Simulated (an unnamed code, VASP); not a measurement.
## Ti2P3 in VASP and in the unnamed code

```
Ti P
1.0
     1.72136    0.99383    7.97937
    -1.72136    0.99383    7.97937
     0.00000   -1.98765    7.97937
Ti P
2 3
Direct
  0.40000 0.40000 0.40000
  0.60000 0.60000 0.60000
  0.00000 0.00000 0.00000
  0.20950 0.20950 0.20950
  0.79050 0.79050 0.79050
```

Alike in both runs: task relaxation of cell and atoms; functional PBE; k mesh 6 × 6 × 6; occupations gaussian, width 0.1 eV; no spin polarisation.

|  | VASP | unnamed code |
| --- | --- | --- |
| version | VASP 6.6.1 | unnamed code |
| potentials or method | VASP PAW PBE potentials, release 64 (Ti_sv, P) | scalar-relativistic, plane waves, PAW |
| plane-wave cutoff (eV) | 600 | 420 |
| valence electrons in the cell | 39 | 39 |

The unnamed code gave:

```
gap on the k mesh at the Fermi level, each at its own relaxed structure (eV)  : none
relaxed volume (Å³/atom)                                                      : 15.48
relaxed length of the cell vector where the two differ most in proportion (Å) : 8.344
```

Problem. Estimate VASP's values.

Solution. gap on the k mesh at the Fermi level, each at its own relaxed structure (eV): none; relaxed volume (Å³/atom): 15.48; relaxed length of the cell vector where the two differ most in proportion (Å): 8.345.

A gap of «none» marks a metal or a gap that the smearing closes.

Time and hardware:

- unnamed code: 28 s of wall time on 1 thread of an Arm Neoverse V2, started by `dft run input.yaml --threads 1 --pin off --max-ram 2560MiB --backend cpu --events-out ev --progress --plain --runs-dir out`.

Each run was timed once on a host shared with other jobs, which can slow it. The unnamed code's time covers its whole relaxation, of 7 steps. The unnamed code was a development build. These times show the scale of the cost.
